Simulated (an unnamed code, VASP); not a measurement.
LiNbO3: VASP beside the unnamed code

```xyz
80
Lattice="5.1899 2.9964 9.3444 -5.1899 2.9964 9.3444 0.0000 -5.9928 9.3444" Properties=species:S:1:pos:R:3 pbc="T T T"
Li   -0.0010   -0.0002   10.0620
Li   -0.0017    0.0000    3.0536
Li   -0.0013   -2.9973   14.7336
Li   -0.0013   -2.9976    7.7257
Li   -2.5965    1.4968   14.7334
Li   -2.5956    1.4963    7.7263
Li   -2.5953   -1.4986   19.4067
Li   -2.5973   -1.4981   12.3969
Li    2.5929    1.4975   14.7342
Li    2.5926    1.4980    7.7277
Li    2.5944   -1.4994   19.4046
Li    2.5924   -1.4992   12.3976
Li   -0.0012    2.9955   19.4065
Li   -0.0016    2.9959   12.3993
Li   -0.0019   -0.0006   24.0775
Li   -0.0015   -0.0007   17.0710
Nb   -0.0016   -0.0008   13.9987
Nb   -0.0013   -0.0005    6.9903
Nb   -0.0014   -2.9970   18.6711
Nb   -0.0018   -2.9967   11.6621
Nb   -2.5963    1.4975   18.6710
Nb   -2.5963    1.4975   11.6623
Nb   -2.5964   -1.4990   23.3432
Nb   -2.5962   -1.4992   16.3350
Nb    2.5934    1.4973   18.6703
Nb    2.5937    1.4974   11.6628
Nb    2.5935   -1.4985   23.3431
Nb    2.5934   -1.4992   16.3343
Nb   -0.0014    2.9959   23.3433
Nb   -0.0015    2.9960   16.3346
Nb   -0.0014   -0.0006   28.0151
Nb   -0.0010   -0.0007   21.0068
O    -0.9391   -1.2869    8.4672
O    -0.6460    1.4543    8.4674
O     1.5813   -0.1695    8.4675
O     0.6438   -1.5416    6.1311
O     1.0112    1.3290    6.1316
O    -1.6586    0.2121    6.1311
O    -0.9391   -4.2825   13.1393
O    -0.6467   -1.5414   13.1387
O     1.5811   -3.1661   13.1398
O     0.6438   -4.5378   10.8032
O     1.0109   -1.6673   10.8037
O    -1.6589   -2.7850   10.8026
O    -3.5338    0.2120   13.1400
O    -3.2414    2.9528   13.1396
O    -1.0141    1.3283   13.1394
O    -1.9515   -0.0434   10.8028
O    -1.5836    2.8270   10.8037
O    -4.2537    1.7097   10.8032
O    -3.5337   -2.7853   17.8119
O    -3.2415   -0.0437   17.8121
O    -1.0141   -1.6681   17.8119
O    -1.9509   -3.0399   15.4753
O    -1.5835   -0.1699   15.4764
O    -4.2536   -1.2869   15.4761
O     1.6559    0.2116   13.1394
O     1.9490    2.9530   13.1392
O     4.1763    1.3287   13.1398
O     3.2388   -0.0440   10.8038
O     3.6061    2.8267   10.8035
O     0.9364    1.7100   10.8038
O     1.6561   -2.7848   17.8118
O     1.9477   -0.0433   17.8109
O     4.1756   -1.6676   17.8124
O     3.2392   -3.0401   15.4758
O     3.6063   -0.1698   15.4760
O     0.9363   -1.2870   15.4750
O    -0.9389    1.7099   17.8122
O    -0.6472    4.4512   17.8117
O     1.5807    2.8267   17.8113
O     0.6433    1.4548   15.4752
O     1.0111    4.3254   15.4757
O    -1.6587    3.2076   15.4752
O    -0.9386   -1.2867   22.4842
O    -0.6460    1.4546   22.4843
O     1.5812   -0.1693   22.4834
O     0.6439   -1.5414   20.1469
O     1.0109    1.3295   20.1483
O    -1.6587    0.2112   20.1480
```

Alike in both runs: functional PBE; k mesh 1 × 1 × 1; occupations fermi-dirac, width 0.01 eV; no spin polarisation.

The unnamed code relaxed the structure, and its values are those at the end. VASP's run is a single point on that final structure, the one shown.

```csv
,VASP,unnamed code
version,VASP 6.6.1,unnamed code
potentials or method,"VASP PAW PBE potentials, release 64 (Li_sv, Nb_sv, O)",plane-wave PAW DFT
plane-wave cutoff (eV),750,420
valence electrons in the cell,544,544
```

VASP gave:

* rms of the force components (eV/Å): 0.013

Task: What did the unnamed code give for the same quantities?

Result: rms of the force components (eV/Å): 0.002.

The functional is the same, so the differences come from potentials, cutoffs and numerics.

The k mesh is coarse, so the values compare programs but aren't converged.

How long it took:

- unnamed code: 40 s of wall time on 8 threads of an Intel Xeon at 2.5 GHz (Skylake/Cascade Lake), started by `dft run input.yaml --threads 8 --pin off --max-ram 19783MiB --backend cpu --events-out ev --progress --plain --runs-dir out`.

Each time is that of a single run on a shared host, so it is rough. The unnamed code's time covers its whole relaxation, of 5 steps. The unnamed code was a development build.
